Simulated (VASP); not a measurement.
# InP: single point with PBE

InP:

```
In P
1.0
     0.03049    2.95474    2.95474
     2.95474    0.03049    2.95474
     2.95474    2.95474    0.03049
In P
1 1
Direct
  0.00087 0.00087 0.00087
  0.24913 0.24913 0.24913
```

This cell differs from its parent crystal: epitaxial 111 strain -1.0%.

```yaml
Program: VASP 6.6.1
Task: single point
Functional: PBE
Potentials_or_basis: VASP PAW PBE potentials, release 64 (In_d, P)
Cutoff: 520 eV
k_mesh: 4 × 4 × 4
Occupations: gaussian, width 0.01 eV
Spin: no spin polarisation
```

```yaml
Pressure: 2.8 GPa
Band_gap_on_the_k_mesh: 0.61 eV, direct
```

Stress tensor (GPa, compression positive):
```
 2.79 -0.45 -0.45
-0.45  2.79 -0.45
-0.45 -0.45  2.79
```

Levels at points of the mesh, in eV from the valence-band top:
```
           k point  band 5  band 6  band 7  band 8  band 9  band 10  band 11  band 12  band 13  band 14
(0.00, 0.00, 0.00)  -14.11  -11.49   -0.11    0.00    0.00     0.61     3.93     4.08     4.08     8.49
(0.50, 0.00, 0.00)  -14.09   -9.78   -5.72   -1.05   -0.98     1.38     4.71     4.74     7.03     9.41
(0.50, 0.50, 0.00)  -14.07   -9.15   -5.77   -2.39   -2.28     1.70     2.23     9.08     9.46     9.53
(0.50, 0.50, 0.50)  -14.09   -9.85   -5.78   -0.94   -0.94     1.56     4.82     4.82     7.05     9.37
```

It took 8.7 s on 1 thread of Intel Xeon 8259CL, with other jobs on the host, peak memory 0.17 GiB.

Caveat: the k points lie up to 0.46 Å⁻¹ apart; the cell differs from its parent crystal (epitaxial 111 strain -1.0%); spin-orbit coupling is left out, which moves the levels of the heavy elements.
